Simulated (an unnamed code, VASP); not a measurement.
## Ir: VASP beside the unnamed code

Contents of INCAR:

```
SYSTEM = Ir
PREC     = Accurate       ! precision mode
ENCUT    = 560            ! plane-wave cutoff, eV
EDIFF    = 1E-6           ! SCF threshold, eV
ISMEAR   = 0              ! smearing method
SIGMA    = 0.05           ! smearing width, eV
LREAL    = .FALSE.        ! projectors in reciprocal space
LASPH    = .TRUE.         ! aspherical terms in the spheres
NELM     = 120            ! most SCF steps
ALGO     = Normal         ! electronic algorithm
ISIF     = 2              ! what is computed and relaxed
LWAVE    = .FALSE.        ! write WAVECAR
LCHARG   = .FALSE.        ! write CHGCAR
NBANDS   = 14             ! bands
GGA_COMPAT= .FALSE.
```

Contents of KPOINTS:

```
Automatic mesh
0
G
  18 18 18
  0 0 0
```

File POSCAR:

```
Ir
1.0
    0.0000000000      1.9055027373      1.9055027373
    1.9055027373      0.0000000000      1.9055027373
    1.9055027373      1.9055027373      0.0000000000
Ir
1
Direct
    0.0000000000      0.0000000000      0.0000000000
```

Input for the unnamed code:

```yaml
crystal:
  lattice:
    - [0.0, 1.9055027373, 1.9055027373]
    - [1.9055027373, 0.0, 1.9055027373]
    - [1.9055027373, 1.9055027373, 0.0]
  atoms:
    - { symbol: Ir, position: [0.0, 0.0, 0.0] }
basis:
  ecutwfc: 600
  ecutrho_ratio: 5
kpoints:
  mp_grid: { grid: [18, 18, 18] }
hamiltonian:
  xc: lda
scf:
  occupations: { method: gaussian, width: 0.05 }
output:
  forces: true
  stress: true
  eigenvalues: true
```

Alike in both runs: task single point; functional LDA; k mesh 18 × 18 × 18; occupations gaussian, width 0.05 eV; no spin polarisation.

```csv
,VASP,unnamed code
version,VASP 6.6.1,unnamed code
potentials or method,"VASP PAW LDA potentials, release 64 (Ir_sv_GW)","scalar-relativistic, plane waves, PAW"
plane-wave cutoff (eV),560,600
valence electrons in the cell,17,17
```

The unnamed code gave:

| Property | Result |
| --- | --- |
| pressure (GPa) | -0.1 |

Q: Estimate VASP's values.

A: Pressure (GPa): -0.4.

LDA's correlation is that of Perdew and Zunger in VASP and of Perdew and Wang (1992) in the unnamed code.

Neither program's run includes spin-orbit coupling.
